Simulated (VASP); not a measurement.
Input of a VASP 6.6.1 run:

File INCAR:

```
PREC = Accurate ; ENCUT = 400
EDIFF = 1E-6 ; ISMEAR = 0
SIGMA = 0.05 ; LREAL = F
LASPH = T ; NELM = 120
ALGO = Normal ; ISIF = 2
LWAVE = F ; LCHARG = F
LDIPOL = T ; IDIPOL = 3
DIPOL = 0.5 0.5 0.400 ; GGA = PE
IVDW = 12 ; NBANDS = 26
GGA_COMPAT = F ; NELMDL = -8
```

File KPOINTS:

```
Automatic mesh
0
Gamma
  6 6 1
```

Contents of POSCAR:

```
InSb
1.0
    4.6453219063      0.0000000000      0.0000000000
   -2.3226609532      4.0229667796      0.0000000000
    0.0000000000      0.0000000000     19.0491162848
In Sb
2 2
Direct
    0.3333333333      0.6666666667      0.2768925374
    0.3333333333      0.6666666667      0.5642842494
    0.6666666667      0.3333333333      0.2362314310
    0.6666666667      0.3333333333      0.5236231431
```

Potentials or basis: VASP PAW PBE potentials, release 64 (In_d, Sb).

Command:

```bash
$ cat potpaw_PBE.64/In_d/POTCAR potpaw_PBE.64/Sb/POTCAR > POTCAR
$ mpirun -np 1 vasp_std > vasp.out
```

Estimate the dispersion energy per atom.

-0.172 eV.

Estimate the largest force.

0.083 eV/Å.

What does it give for the band gap on the k mesh?

0.14 eV, direct.

Forces in eV/Å, atoms in the order of the input:
```
In   0.000  0.000  0.075
In   0.000  0.000  0.004
Sb   0.000  0.000  0.003
Sb   0.000  0.000 -0.083
```

Caveat: spin-orbit coupling is left out, which moves the levels of the heavy elements.

Time and hardware: the PBE+D3(BJ) single point behind this (4 atoms in its input) took 62 s (wall time) on one MPI rank of Intel Xeon Platinum 8559C (Emerald Rapids). The host was shared with other jobs.
